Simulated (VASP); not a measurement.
# WSeS in VASP: single point with r2SCAN+rVV10

Aim: the single point of WSeS with r2SCAN+rVV10.

All numbers are computed with VASP 6.6.1; they aren't measurements. Logs are shortened: lines on timing, memory, paths and dates and some standing lists are left out, and cuts for length are marked.

## 1. The cell of the first run

The cell holds a slab with vacuum, 3 atoms: a = 3.266 Å, b = 3.266 Å, c = 24.760 Å, α = 90.00°, β = 90.00°, γ = 120.00°.

## 2. Single point, r2SCAN+rVV10

File POSCAR:

```
WSeS
1.0
    3.2658176806      0.0000000000      0.0000000000
   -1.6329088403      2.8282810756      0.0000000000
    0.0000000000      0.0000000000     24.7600000000
S W Se
1 1 1
Direct
    0.6666666667      0.3333333333      0.5796746089
    0.3333333333      0.6666666667      0.6410257762
    0.6666666667      0.3333333333      0.7091149183
```

File INCAR.step1:

```
SYSTEM = WSeS
  PREC = Accurate
  ENCUT = 440
  ISMEAR = 0
  SIGMA = 0.04
  LREAL = .False.
  LASPH = .True.
  NELM = 120
  LDIPOL = .True.
  IDIPOL = 3
  DIPOL = 0.5 0.5 0.643
  NBANDS = 20
  GGA = PE
  ALGO = Normal
  EDIFF = 1E-5
  LWAVE = .True.
  LCHARG = .False.
  GGA_COMPAT = .False.
  NELMDL = -8
```

File INCAR.step2:

```
SYSTEM = WSeS
  PREC = Accurate
  ENCUT = 440
  EDIFF = 1E-6
  ISMEAR = 0
  SIGMA = 0.04
  LREAL = .False.
  LASPH = .True.
  NELM = 120
  ALGO = Normal
  ISIF = 2
  LWAVE = .False.
  LCHARG = .True.
  LDIPOL = .True.
  IDIPOL = 3
  DIPOL = 0.5 0.5 0.643
  METAGGA = R2SCAN
  LMIXTAU = .True.
  LUSE_VDW = .True.
  IVDW_NL = 2
  BPARAM = 11.95
  CPARAM = 0.0093
  LELF = .True.
  LVHAR = .True.
  LVACPOTAV = .True.
  NBANDS = 20
  ISTART = 1
  GGA_COMPAT = .False.
```

File KPOINTS:

```
Automatic mesh
0
Gamma
  12 12 1
  0 0 0
```

Potentials or basis: VASP PAW PBE potentials, release 64 (S, W_sv, Se).

On the command line:

```sh
> cat potpaw_PBE.64/S/POTCAR potpaw_PBE.64/W_sv/POTCAR potpaw_PBE.64/Se/POTCAR > POTCAR
> cp INCAR.step1 INCAR
> mpirun -np 1 vasp_std > vasp.out
> cp INCAR.step2 INCAR
> mpirun -np 1 vasp_std > vasp.out
```

OUTCAR:

```text
SYSTEM = WSeS
   PREC = Accurate
   ENCUT = 440
   EDIFF = 1E-6
   ISMEAR = 0
   LREAL = .False.
   LASPH = .True.
   NELM = 120
   ISIF = 2
   METAGGA = R2SCAN
   IVDW_NL = 2
   BPARAM = 11.95
   ISTART = 1

 ion  position               nearest neighbor table
   1  0.667  0.333  0.580-   2 2.42   2 2.42   2 2.42
   2  0.333  0.667  0.641-   1 2.42   1 2.42   1 2.42   3 2.53   3 2.53   3 2.53
   3  0.667  0.333  0.709-   2 2.53   2 2.53   2 2.53

  LATTYP: Found a hexagonal cell.
 ALAT       =     3.2658176806
 C/A-ratio  =     7.5815622369

  Lattice vectors:

 A1 = (   3.2658176806,   0.0000000000,   0.0000000000)
 A2 = (  -1.6329088403,   2.8282810756,   0.0000000000)
 A3 = (   0.0000000000,   0.0000000000,  24.7600000000)

Analysis of symmetry for initial positions (statically):
=====================================================================
 Subroutine PRICEL returns:
 Original cell was already a primitive cell.

 Routine SETGRP: Setting up the symmetry group for a
 hexagonal supercell.

 Subroutine GETGRP returns: Found  6 space group operations
 (whereof  6 operations were pure point group operations)
 out of a pool of 24 trial point group operations.

The static configuration has the point symmetry C_3v.

Analysis of symmetry for dynamics (positions and initial velocities):
=====================================================================
 Subroutine PRICEL returns:
 Original cell was already a primitive cell.

 Routine SETGRP: Setting up the symmetry group for a
 hexagonal supercell.

 Subroutine GETGRP returns: Found  6 space group operations
 (whereof  6 operations were pure point group operations)
 out of a pool of 24 trial point group operations.

The dynamic configuration has the point symmetry C_3v.

 Subroutine INISYM returns: Found  6 space group operations
 (whereof  6 operations are pure point group operations),
 and found     1 'primitive' translations

----------------------------------------------------------------------------------------

                                     Primitive cell

  volume of cell :     228.6995

  direct lattice vectors                    reciprocal lattice vectors
     3.265817681  0.000000000  0.000000000     0.306202029  0.176785824  0.000000000
    -1.632908840  2.828281076  0.000000000     0.000000000  0.353571648  0.000000000
     0.000000000  0.000000000 24.760000000     0.000000000  0.000000000  0.040387722

  length of vectors
     3.265817681  3.265817681 24.760000000     0.353571648  0.353571648  0.040387722

  position of ions in fractional coordinates (direct lattice)
     0.666666667  0.333333333  0.579674609
     0.333333333  0.666666667  0.641025776
     0.666666667  0.333333333  0.709114918

  ion indices of the primitive-cell ions
   primitive index   ion index
                 1           1
                 2           2
                 3           3

----------------------------------------------------------------------------------------

 KPOINTS: Automatic mesh

Automatic generation of k-mesh.
 Grid dimensions read from file:
 generate k-points for:   12   12    1

 Generating k-lattice:

  Cartesian coordinates                     Fractional coordinates (reciprocal lattice)
     0.025516836  0.014732152  0.000000000     0.083333333 -0.000000000  0.000000000
     0.000000000  0.029464304  0.000000000     0.000000000  0.083333333  0.000000000
     0.000000000  0.000000000  0.040387722     0.000000000  0.000000000  1.000000000

  Length of vectors
     0.029464304  0.029464304  0.040387722

  Shift w.r.t. Gamma in fractional coordinates (k-lattice)
     0.000000000  0.000000000  0.000000000

 Subroutine IBZKPT returns following result:
 ===========================================

 Found     19 irreducible k-points:

 Following reciprocal coordinates:
            Coordinates               Weight
  0.000000  0.000000  0.000000      1.000000
  0.083333  0.000000  0.000000      6.000000
  0.166667  0.000000  0.000000      6.000000
  0.250000  0.000000  0.000000      6.000000
  0.333333  0.000000  0.000000      6.000000
  0.416667  0.000000  0.000000      6.000000
[... 11 lines left out ...]
  0.333333  0.250000  0.000000     12.000000
  0.333333  0.333333  0.000000      2.000000
   k-points           NKPTS =     19   k-points in BZ     NKDIM =     19   number of bands    NBANDS=     20
   number of dos      NEDOS =    301   number of ions     NIONS =      3
   total plane-waves  NPLWV = 103680
   dimension x,y,z NGX =    24 NGY =   24 NGZ =  180
   dimension x,y,z NGXF=    48 NGYF=   48 NGZF=  360
   ions per type =               1   1   1
   NGX,Y,Z   is equivalent  to a cutoff of  12.22, 12.22, 12.09 a.u.
   NGXF,Y,Z  is equivalent  to a cutoff of  24.43, 24.43, 24.17 a.u.
 SYSTEM =  WSeS
   PREC   = accura    normal or accurate (medium, high low for compatibility)
   ISTART =      1    job   : 0-new  1-cont  2-samecut
   ICHARG =      0    charge: 1-file 2-atom 10-const
   ISPIN  =      1    spin polarized calculation?
   LNONCOLLINEAR =      F non collinear calculations
   LSORBIT =      F    spin-orbit coupling
   LASPH  =      T    aspherical Exc in radial PAW
   ENCUT  =  440.0 eV  32.34 Ry    5.69 a.u.   5.59  5.59 42.35*2*pi/ulx,y,z
   NELM   =    120;   NELMIN=  2; NELMDL=  0     # of ELM steps
   EDIFF  = 0.1E-05   stopping-criterion for ELM
   LREAL  =      F    real-space projection
   EDIFFG = 0.1E-04   stopping-criterion for IOM
   NSW    =      0    number of steps for IOM
   IBRION =     -1    ionic relax: 0-MD 1-quasi-New 2-CG
   NFREE  =      0    steps in history (QN), initial steepest desc. (CG)
   ISIF   =      2    stress and relaxation
   ISYM   =      2    0-nonsym 1-usesym 2-fastsym
   POTIM  = 0.5000    time-step for ionic-motion
   TEBEG  =    0.0;   TEEND  =   0.0 temperature during run
   PSTRESS=    0.0 pullay stress
   NELECT =      26.0000    total number of electrons
   NUPDOWN=      -1.0000    fix difference up-down
   EMIN   =  10.00;   EMAX   =-10.00  energy-range for DOS
   EFERMI =   0.00;   METHOD = LEGACY
   ISMEAR =     0;   SIGMA  =   0.04  broadening in eV -4-tet -1-fermi 0-gaus
   EFERMI_NEDOS =   21; number of points for ismear=-14 and -15
   IALGO  =     38    algorithm
   IMIX   =      4    mixing-type and parameters
     AMIX     =   0.40;   BMIX     =  1.00
     AMIX_MAG =   1.60;   BMIX_MAG =  1.00
  volume/ion in A,a.u.               =      76.23       514.45
  Fermi-wavevector in a.u.,A,eV,Ry     =   0.793069  1.498683  8.557496  0.628958
  Thomas-Fermi vector in A             =   1.898932
   LORBIT       =      0    0 simple, 1 ext, 2 COOP (PROOUT), +10 PAW based schemes
   METAGGA = R2SCAN    functional components
   LHFCALC =     F    Hartree Fock is set to
   AEXX    =    0.0000 exact exchange contribution
   IVDW_NL    =     2    kernel type
   BPARAM     =11.9500
   IVDW    =     0    specifies the selected vdW correction
   LEPSILON=     F    determine dielectric tensor
   LRPA    =     F    only Hartree local field effects (RPA)
 non-spin polarized calculation
 Gauss-broadening in eV      SIGMA  =   0.04
  energy-cutoff  :      440.00
  volume of cell :      228.70
 maximum number of plane-waves:      4861
 NGX is ok and might be reduce to    24
   NGX = 11   NGY = 11   NGZ = 85

 number of electron      26.0000000 magnetization

 dipolmoment           0.000000      0.000000     -0.034617 electrons x Angstroem

 Free energy of the ion-electron system (eV)
  ---------------------------------------------------
  ext. energy  EPLUGINS =         0.00000000
  ---------------------------------------------------
  free energy    TOTEN  =       -75.18758208 eV

  energy without entropy =      -75.18758208  energy(sigma->0) =      -75.18758208

 E-fermi :  -2.4826     XC(G=0):  -3.1949

 val. band max:       -2.6735178872   @ k =   0.0000   0.0000   0.0000
 cond. band min:      -1.0209899514   @ k =   0.3333   0.3333   0.0000
 fundamental gap:      1.6525279359
 Fermi energy:        -2.4825776971

 k-point     1 :       0.0000    0.0000    0.0000
  band No.  band energies     occupation
      1     -78.6991      2.00000
      2     -42.2720      2.00000
      3     -42.1604      2.00000
      4     -42.1604      2.00000
      5     -18.1362      2.00000
      6     -16.5295      2.00000
[... 12 lines left out ...]
     19       2.8838      0.00000
     20       3.1651      0.00000

 k-point     2 :       0.0833    0.0000    0.0000
  band No.  band energies     occupation
      1     -78.6982      2.00000
      2     -42.2685      2.00000
      3     -42.1789      2.00000
      4     -42.1647      2.00000
      5     -18.0255      2.00000
      6     -16.4832      2.00000
[... 12 lines left out ...]
     19       3.1701      0.00000
     20       3.3044      0.00000

 k-point     3 :       0.1667    0.0000    0.0000
  band No.  band energies     occupation
      1     -78.6958      2.00000
      2     -42.2590      2.00000
      3     -42.2294      2.00000
      4     -42.1765      2.00000
      5     -17.7094      2.00000
      6     -16.3519      2.00000
[... 12 lines left out ...]
     19       3.6578      0.00000
     20       3.7212      0.00000

 k-point     4 :       0.2500    0.0000    0.0000
  band No.  band energies     occupation
      1     -78.6925      2.00000
      2     -42.2975      2.00000
      3     -42.2459      2.00000
      4     -42.1926      2.00000
      5     -17.2369      2.00000
      6     -16.1600      2.00000
[... 314 lines left out ...]
 k-point    18 :       0.3333    0.2500    0.0000
  band No.  band energies     occupation
      1     -78.6847      2.00000
      2     -42.3850      2.00000
      3     -42.3030      2.00000
      4     -42.2149      2.00000
      5     -15.8401      2.00000
      6     -15.6023      2.00000
[... 12 lines left out ...]
     19       5.0865      0.00000
     20       6.6415      0.00000

 k-point    19 :       0.3333    0.3333    0.0000
  band No.  band energies     occupation
      1     -78.6843      2.00000
      2     -42.3640      2.00000
      3     -42.3353      2.00000
      4     -42.2132      2.00000
      5     -15.7491      2.00000
      6     -15.5618      2.00000
[... 12 lines left out ...]
     19       4.3371      0.00000
     20       6.9776      0.00000

------------------------ aborting loop because EDIFF is reached ----------------------------------------

  FORCE on cell =-STRESS in cart. coord.  units (eV):
  Direction    XX          YY          ZZ          XY          YZ          ZX
  --------------------------------------------------------------------------------------
  -------------------------------------------------------------------------------------
  Total       -0.7947825     -0.7947825      0.1574284      0.0000000      0.0000000      0.0000000
  in kB       -5.5679298     -5.5679298      1.1028805      0.0000000      0.0000000      0.0000000
  external PRESSURE =      -3.3443264 kB  Pullay stress =       0.0000000 kB

 VOLUME and BASIS-vectors are now :
 -----------------------------------------------------------------------------
  energy-cutoff  :      440.00
  volume of cell :      228.70
      direct lattice vectors                 reciprocal lattice vectors
     3.265817681  0.000000000  0.000000000     0.306202029  0.176785824  0.000000000
    -1.632908840  2.828281076  0.000000000     0.000000000  0.353571648  0.000000000
     0.000000000  0.000000000 24.760000000     0.000000000  0.000000000  0.040387722

 POSITION                                       TOTAL-FORCE (eV/Angst)
 -----------------------------------------------------------------------------------
      1.63291      0.94276     14.35274         0.000000     -0.000000     -0.031558
     -0.00000      1.88552     15.87180        -0.000000      0.000000     -0.048893
      1.63291      0.94276     17.55769        -0.000000      0.000000      0.080451
 -----------------------------------------------------------------------------------
    total drift:                               -0.000000      0.000000      0.000287

  FREE ENERGIE OF THE ION-ELECTRON SYSTEM (eV)
  ---------------------------------------------------
  free  energy   TOTEN  =       -75.1875820840 eV

  energy  without entropy=      -75.1875820840  energy(sigma->0) =      -75.18758208

 vacuum level on the upper side and lower side of the slab         2.614         3.292
```

Wall time 13 min (1 thread of AMD EPYC 7R43 (Zen 3), shared host); peak memory 0.7 GiB.

What came out:

* Free energy: -75.1876 eV
* Largest force: 0.080 eV/Å
* Band gap on the k mesh: 1.65 eV (least direct gap 1.72 eV)

Forces in eV/Å, atoms in the order of the input:
```
S    0.000  0.000 -0.032
W    0.000  0.000 -0.049
Se   0.000  0.000  0.080
```

Caveat: the PAW data sets were made with another functional, which shifts forces and pressure a little; spin-orbit coupling is left out, which moves the levels of the heavy elements.
